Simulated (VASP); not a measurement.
# Ga14SiAs16 (a cell with a defect) in VASP: single point with PBE

Aim: the single point of Ga14SiAs16 (a cell with a defect) with PBE.

Program: VASP 6.6.1. These are calculated values, not measurements. Logs are shortened: lines on timing, memory, paths and dates and some standing lists are left out, and cuts for length are marked.

### Step 1. The cell of the first run

The cell holds a defect, 31 atoms: a = 9.812 Å, b = 9.812 Å, c = 9.812 Å, α = 109.47°, β = 109.47°, γ = 109.47°.

### Step 2. Single point, PBE

The input, INCAR:

```
  PREC = Accurate
  ENCUT = 400
  EDIFF = 1E-6
  ISMEAR = -1
  SIGMA = 0.01
  LREAL = Auto
  LASPH = T
  NELM = 120
  ALGO = Normal
  ISIF = 2
  LWAVE = F
  LCHARG = F
  GGA = PE
  NELECT = 268.0
  NBANDS = 154
  GGA_COMPAT = F
```

The input, KPOINTS:

```
Automatic mesh
0
Gamma
  1 1 1
```

The input, POSCAR:

```
Ga14SiAs16
1.0
   -5.6649742000      5.6649742000     -5.6649742000
    5.6649742000      5.6649742000      5.6649742000
    5.6649742000     -5.6649742000     -5.6649742000
Si Ga As
1 14 16
Direct
    0.0022882352      0.0024495584     -0.0091876424
    0.0011581046      0.2580926203      0.7427826306
   -0.0095477955      0.4896468955      0.4993129102
    0.0177839074      0.7720855793      0.2657629486
    0.2580131431      0.0013176602      0.7428950850
    0.2394599839      0.4801078146      0.2434915451
    0.2561378455      0.7547830925      0.0016345100
    0.4893143788     -0.0095378869      0.4992904136
    0.4800545661      0.2394236389      0.2434092271
    0.5063165077      0.5065583164     -0.0044451424
    0.5004761105      0.7360404674      0.7511726527
    0.7721031704      0.0180236481      0.2659015451
    0.7547195868      0.2564010919      0.0016114082
    0.7358351437      0.5004854287      0.7510326824
    0.7437785031      0.7439343295      0.4954956937
   -0.0021604210     -0.0020503732      0.7447018102
    0.0344253529      0.2613600515      0.5063905108
    0.0001071453      0.5073145053      0.2534216436
    0.0018419585      0.7596615218     -0.0029362930
    0.2609951090      0.0343581892      0.5063152195
    0.2234698514      0.2234967274      0.2519490332
    0.2536775969      0.5034719320      0.0040646883
    0.2487961068      0.7483212328      0.7482800900
    0.5071268826      0.0000261895      0.2534424153
    0.5033796239      0.2539497745      0.0040646034
    0.4700785903      0.4702451068      0.7259258645
    0.4932962500      0.7375326468      0.4959452787
    0.7595446481      0.0020546874     -0.0028346230
    0.7480928407      0.2487869997      0.7480965637
    0.7373881816      0.4934442207      0.4958574537
    0.7554392012      0.7555904357      0.2536535966
```

Potentials or basis: VASP PAW PBE potentials, release 64 (Si, Ga_d, As).

Launch:

```sh
> cat potpaw_PBE.64/Si/POTCAR potpaw_PBE.64/Ga_d/POTCAR potpaw_PBE.64/As/POTCAR > POTCAR
> mpirun -np 1 vasp_gam > vasp.out
```

OUTCAR:

```text
PREC = Accurate
   ENCUT = 400
   EDIFF = 1E-6
   ISMEAR = -1
   LREAL = Auto
   LASPH = T
   NELM = 120
   ISIF = 2
   GGA = PE
   NELECT = 268.0

 ion  position               nearest neighbor table
   1  0.002  0.002  0.991-  21 2.33  16 2.39  19 2.40  28 2.40
   2  0.001  0.258  0.743-  17 2.46  29 2.47  22 2.49  16 2.55
   3  0.990  0.490  0.499-  17 2.44  30 2.48  18 2.51  23 2.51
   4  0.018  0.772  0.266-  20 2.45  31 2.48  18 2.50  19 2.55
   5  0.258  0.001  0.743-  20 2.46  23 2.47  25 2.49  16 2.55
   6  0.239  0.480  0.243-  22 2.48  18 2.48  27 2.50  21 2.50
[... 8 lines left out ...]
  15  0.744  0.744  0.495-  30 2.44  27 2.44  31 2.45  16 2.48
  16  0.998  0.998  0.745-   1 2.39  15 2.48   5 2.55   2 2.55
  17  0.034  0.261  0.506-   3 2.44  12 2.45   2 2.46
  18  0.000  0.507  0.253-  13 2.45   6 2.48   4 2.50   3 2.51
  19  0.002  0.760  0.997-   1 2.40   7 2.50  14 2.53   4 2.55
  20  0.261  0.034  0.506-   8 2.44   4 2.45   5 2.46
  21  0.223  0.223  0.252-   1 2.33   6 2.50   9 2.50
  22  0.254  0.503  0.004-   7 2.47   6 2.48   2 2.49  10 2.50
  23  0.249  0.748  0.748-   7 2.44   5 2.47  11 2.50   3 2.51
  24  0.507  0.000  0.253-   7 2.45   9 2.48  12 2.50   8 2.51
  25  0.503  0.254  0.004-  13 2.47   9 2.48   5 2.49  10 2.50
  26  0.470  0.470  0.726-  10 2.43  11 2.44  14 2.44
  27  0.493  0.738  0.496-  15 2.44   8 2.48  11 2.49   6 2.50
  28  0.760  0.002  0.997-   1 2.40  13 2.50  11 2.53  12 2.55
  29  0.748  0.249  0.748-  13 2.44   2 2.47  14 2.50   8 2.51
  30  0.737  0.493  0.496-  15 2.44   3 2.48  14 2.49   9 2.50
  31  0.755  0.756  0.254-  15 2.45  10 2.47  12 2.48   4 2.48

  LATTYP: Found a body centered cubic cell.
 ALAT       =    11.3299484000

  Lattice vectors:

 A1 = (  -5.6649742000,   5.6649742000,  -5.6649742000)
 A2 = (   5.6649742000,   5.6649742000,   5.6649742000)
 A3 = (   5.6649742000,  -5.6649742000,  -5.6649742000)

Analysis of symmetry for initial positions (statically):
=====================================================================
 Subroutine PRICEL returns:
 Original cell was already a primitive cell.

 Routine SETGRP: Setting up the symmetry group for a
 body centered cubic supercell.

 Subroutine GETGRP returns: Found  1 space group operations
 (whereof  1 operations were pure point group operations)
 out of a pool of 48 trial point group operations.

The static configuration has the point symmetry C_1 .

Analysis of symmetry for dynamics (positions and initial velocities):
=====================================================================
 Subroutine PRICEL returns:
 Original cell was already a primitive cell.

 Routine SETGRP: Setting up the symmetry group for a
 body centered cubic supercell.

 Subroutine GETGRP returns: Found  1 space group operations
 (whereof  1 operations were pure point group operations)
 out of a pool of 48 trial point group operations.

The dynamic configuration has the point symmetry C_1 .

 Subroutine INISYM returns: Found  1 space group operations
 (whereof  1 operations are pure point group operations),
 and found     1 'primitive' translations

----------------------------------------------------------------------------------------

                                     Primitive cell

  volume of cell :     727.1999

  direct lattice vectors                    reciprocal lattice vectors
    -5.664974200  5.664974200 -5.664974200     0.000000000  0.088261655 -0.088261655
     5.664974200  5.664974200  5.664974200     0.088261655  0.088261655  0.000000000
     5.664974200 -5.664974200 -5.664974200     0.088261655  0.000000000 -0.088261655

  length of vectors
     9.812023138  9.812023138  9.812023138     0.124820830  0.124820830  0.124820830

  position of ions in fractional coordinates (direct lattice)
     0.002288235  0.002449558  0.990812358
     0.001158105  0.258092620  0.742782631
     0.990452205  0.489646896  0.499312910
     0.017783907  0.772085579  0.265762949
     0.258013143  0.001317660  0.742895085
     0.239459984  0.480107815  0.243491545
[... 23 lines left out ...]
     0.737388182  0.493444221  0.495857454
     0.755439201  0.755590436  0.253653597

  ion indices of the primitive-cell ions
   primitive index   ion index
                 1           1
                 2           2
                 3           3
                 4           4
                 5           5
                 6           6
[... 23 lines left out ...]
                30          30
                31          31

----------------------------------------------------------------------------------------

 KPOINTS: Automatic mesh

Automatic generation of k-mesh.
 Grid dimensions read from file:
 generate k-points for:    1    1    1

 Generating k-lattice:

  Cartesian coordinates                     Fractional coordinates (reciprocal lattice)
     0.000000000  0.088261655 -0.088261655     1.000000000  0.000000000  0.000000000
     0.088261655  0.088261655  0.000000000     0.000000000  1.000000000  0.000000000
     0.088261655  0.000000000 -0.088261655     0.000000000  0.000000000  1.000000000

  Length of vectors
     0.124820830  0.124820830  0.124820830

  Shift w.r.t. Gamma in fractional coordinates (k-lattice)
     0.000000000  0.000000000  0.000000000

 Subroutine IBZKPT returns following result:
 ===========================================

 Found      1 irreducible k-points:

 Following reciprocal coordinates:
            Coordinates               Weight
  0.000000  0.000000  0.000000      1.000000
   k-points           NKPTS =      1   k-points in BZ     NKDIM =      1   number of bands    NBANDS=    154
   number of dos      NEDOS =    301   number of ions     NIONS =     31
   total plane-waves  NPLWV = 262144
   dimension x,y,z NGX =    64 NGY =   64 NGZ =   64
   dimension x,y,z NGXF=   128 NGYF=  128 NGZF=  128
   ions per type =               1  14  16
   NGX,Y,Z   is equivalent  to a cutoff of  10.84, 10.84, 10.84 a.u.
   NGXF,Y,Z  is equivalent  to a cutoff of  21.69, 21.69, 21.69 a.u.
 SYSTEM =  unknown system
   PREC   = accura    normal or accurate (medium, high low for compatibility)
   ISTART =      0    job   : 0-new  1-cont  2-samecut
   ICHARG =      2    charge: 1-file 2-atom 10-const
   ISPIN  =      1    spin polarized calculation?
   LNONCOLLINEAR =      F non collinear calculations
   LSORBIT =      F    spin-orbit coupling
   LASPH  =      T    aspherical Exc in radial PAW
   ENCUT  =  400.0 eV  29.40 Ry    5.42 a.u.  16.00 16.00 16.00*2*pi/ulx,y,z
   NELM   =    120;   NELMIN=  2; NELMDL= -5     # of ELM steps
   EDIFF  = 0.1E-05   stopping-criterion for ELM
   LREAL  =      T    real-space projection
   EDIFFG = 0.1E-04   stopping-criterion for IOM
   NSW    =      0    number of steps for IOM
   IBRION =     -1    ionic relax: 0-MD 1-quasi-New 2-CG
   NFREE  =      0    steps in history (QN), initial steepest desc. (CG)
   ISIF   =      2    stress and relaxation
   ISYM   =      2    0-nonsym 1-usesym 2-fastsym
   POTIM  = 0.5000    time-step for ionic-motion
   TEBEG  =    0.0;   TEEND  =   0.0 temperature during run
   PSTRESS=    0.0 pullay stress
   NELECT =     268.0000    total number of electrons
   NUPDOWN=      -1.0000    fix difference up-down
   EMIN   =  10.00;   EMAX   =-10.00  energy-range for DOS
   EFERMI =   0.00;   METHOD = LEGACY
   ISMEAR =    -1;   SIGMA  =   0.01  broadening in eV -4-tet -1-fermi 0-gaus
   EFERMI_NEDOS =   21; number of points for ismear=-14 and -15
   IALGO  =     38    algorithm
   IMIX   =      4    mixing-type and parameters
     AMIX     =   0.40;   BMIX     =  1.00
     AMIX_MAG =   1.60;   BMIX_MAG =  1.00
  volume/ion in A,a.u.               =      23.46       158.30
  Fermi-wavevector in a.u.,A,eV,Ry     =   1.173731  2.218030 18.743984  1.377644
  Thomas-Fermi vector in A             =   2.310139
   LORBIT       =      0    0 simple, 1 ext, 2 COOP (PROOUT), +10 PAW based schemes
   GGA     = PE    functional components
   LHFCALC =     F    Hartree Fock is set to
   AEXX    =    0.0000 exact exchange contribution
   IVDW    =     0    specifies the selected vdW correction
   LEPSILON=     F    determine dielectric tensor
   LRPA    =     F    only Hartree local field effects (RPA)
 non-spin polarized calculation
  energy-cutoff  :      400.00
  volume of cell :      727.20
 maximum number of plane-waves:      6558
 NGX is ok and might be reduce to    64
   NGX = 31   NGY = 31   NGZ = 31

 number of electron     268.0000021 magnetization

 Free energy of the ion-electron system (eV)
  ---------------------------------------------------
  ext. energy  EPLUGINS =         0.00000000
  ---------------------------------------------------
  free energy    TOTEN  =      -116.95011428 eV

  energy without entropy =     -116.95011410  energy(sigma->0) =     -116.95011419

 E-fermi :   4.1774     XC(G=0):  -9.4463

 val. band max:        4.0260888949   @ k =   0.0000   0.0000   0.0000
 cond. band min:       4.3283766833   @ k =   0.0000   0.0000   0.0000
 fundamental gap:      0.3022877884
 Fermi energy:         4.1773539626

 k-point     1 :       0.0000    0.0000    0.0000
  band No.  band energies     occupation
      1     -11.2884      2.00000
      2     -11.2873      2.00000
      3     -11.2835      2.00000
      4     -11.2816      2.00000
      5     -11.2814      2.00000
      6     -11.2751      2.00000
[... 138 lines left out ...]
    145       6.2845      0.00000
    146       6.2931      0.00000
 [bands above 146 left out]

------------------------ aborting loop because EDIFF is reached ----------------------------------------

  FORCE on cell =-STRESS in cart. coord.  units (eV):
  Direction    XX          YY          ZZ          XY          YZ          ZX
  --------------------------------------------------------------------------------------
  -------------------------------------------------------------------------------------
  Total       25.5693074     21.0786086     25.5642370      0.3304942     -0.3135801     -0.4850074
  in kB       56.3346689     46.4406962     56.3234977      0.7281497     -0.6908841     -1.0685754
  external PRESSURE =      53.0329543 kB  Pullay stress =       0.0000000 kB

 VOLUME and BASIS-vectors are now :
 -----------------------------------------------------------------------------
  energy-cutoff  :      400.00
  volume of cell :      727.20
      direct lattice vectors                 reciprocal lattice vectors
    -5.664974200  5.664974200 -5.664974200     0.000000000  0.088261655 -0.088261655
     5.664974200  5.664974200  5.664974200     0.088261655  0.088261655  0.000000000
     5.664974200 -5.664974200 -5.664974200     0.088261655  0.000000000 -0.088261655

 POSITION                                       TOTAL-FORCE (eV/Angst)
 -----------------------------------------------------------------------------------
      5.61384     -5.58609     -5.61201        -0.015867     -0.003789      0.015324
      5.66337     -2.73920     -2.75232        -0.000667     -0.006237     -0.002138
     -0.00845      5.55613     -5.66564         0.003388     -0.001420      0.002684
      5.77864      2.96905      2.76756        -0.004149      0.000685      0.007245
      2.75431     -2.73938     -5.66265         0.000434     -0.005377      0.002157
      2.74264      2.69696     -0.01611        -0.000457      0.002986      0.002531
[... 23 lines left out ...]
      1.42708      4.16361     -4.19096        -0.007056     -0.002689     -0.003154
      1.43780      7.12300     -1.43608        -0.000757      0.002112     -0.003382
 -----------------------------------------------------------------------------------
    total drift:                                0.007003      0.015890     -0.010044

  FREE ENERGIE OF THE ION-ELECTRON SYSTEM (eV)
  ---------------------------------------------------
  free  energy   TOTEN  =      -116.9501142815 eV

  energy  without entropy=     -116.9501141030  energy(sigma->0) =     -116.95011419
```

Wall time 5.6 min (1 thread of Intel Xeon 8481C, shared host); peak memory 0.56 GiB.

What came out:

```
Free energy   : -116.9501 eV
Largest force : 0.038 eV/Å
```

Forces in eV/Å, atoms in the order of the input:
```
Si  -0.016 -0.004  0.015
Ga  -0.001 -0.006 -0.002
Ga   0.003 -0.001  0.003
Ga  -0.004  0.001  0.007
Ga   0.000 -0.005  0.002
Ga   0.000  0.003  0.003
Ga   0.000 -0.003  0.003
Ga  -0.002  0.000 -0.002
Ga  -0.001  0.003  0.001
Ga   0.005  0.001 -0.005
Ga   0.006  0.002 -0.001
Ga  -0.006  0.000  0.005
Ga  -0.003 -0.005 -0.001
Ga   0.003  0.003 -0.005
Ga  -0.002  0.001  0.003
As   0.001  0.002 -0.001
As  -0.010  0.025 -0.018
As   0.010 -0.008  0.003
As  -0.011  0.000 -0.005
As   0.022  0.030  0.009
As   0.023 -0.013 -0.024
As  -0.002  0.007 -0.004
As  -0.013 -0.010  0.002
As  -0.002  0.000 -0.010
As   0.005  0.006 -0.003
As  -0.009 -0.027  0.006
As   0.005  0.000  0.003
As   0.006  0.007  0.011
As   0.002 -0.006  0.011
As  -0.007 -0.003 -0.003
As  -0.001  0.002 -0.003
```

Caveat: the k points lie up to 0.78 Å⁻¹ apart; the cell carries a net charge on a neutralising background, which shifts energy and pressure; the cell is charged against a uniform background, so pressure and absolute levels hang on convention.
